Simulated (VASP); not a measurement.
ZnSe, 2 atoms in the cell. Symmetry: F-43m, No. 216, cubic system. Conventional cell: a = 5.630 Å, b = 5.630 Å, c = 5.630 Å, α = 90.00°, β = 90.00°, γ = 90.00°. Se (site symmetry -43m) has 4 Zn at 2.44 Å within 3.2 Å. Within 3.2 Å of Zn (site symmetry -43m) lie 4 Se at 2.44 Å. 

```yaml
Program: VASP 6.6.1
Task: single point
Functional: r2SCANh
Potentials_or_basis: VASP PAW PBE potentials, release 64 (Se, Zn)
Cutoff: 520 eV
k_mesh: 4 × 4 × 4
Occupations: fermi-dirac, width 0.05 eV
Spin: no spin polarisation
Dipole_correction: no
Grid_for_exact_exchange_PRECFOCK: Normal
Further_INCAR_settings: ALGO = Normal; EDIFF = 1e-06; NBANDS = 16
Share_of_exact_exchange: 0.1
```

Potentials or basis: VASP PAW PBE potentials, release 64 (Se, Zn).

Run with:

```bash
$ cat potpaw_PBE.64/Se/POTCAR potpaw_PBE.64/Zn/POTCAR > POTCAR
$ cp INCAR.step1 INCAR
$ mpirun -np 1 vasp_std > vasp.out
$ cp INCAR.step2 INCAR
$ mpirun -np 1 vasp_std > vasp.out
```

Hardware: 1 thread of Intel(R) Xeon(R) Platinum 8488C (Sapphire Rapids), with other jobs on the host.

Task: Estimate the wall time of this run.

Result: Run time: 5.3 min on 1 thread of Intel(R) Xeon(R) Platinum 8488C (Sapphire Rapids), with other jobs on the host, peak memory 0.18 GiB. Counts: k points 8.
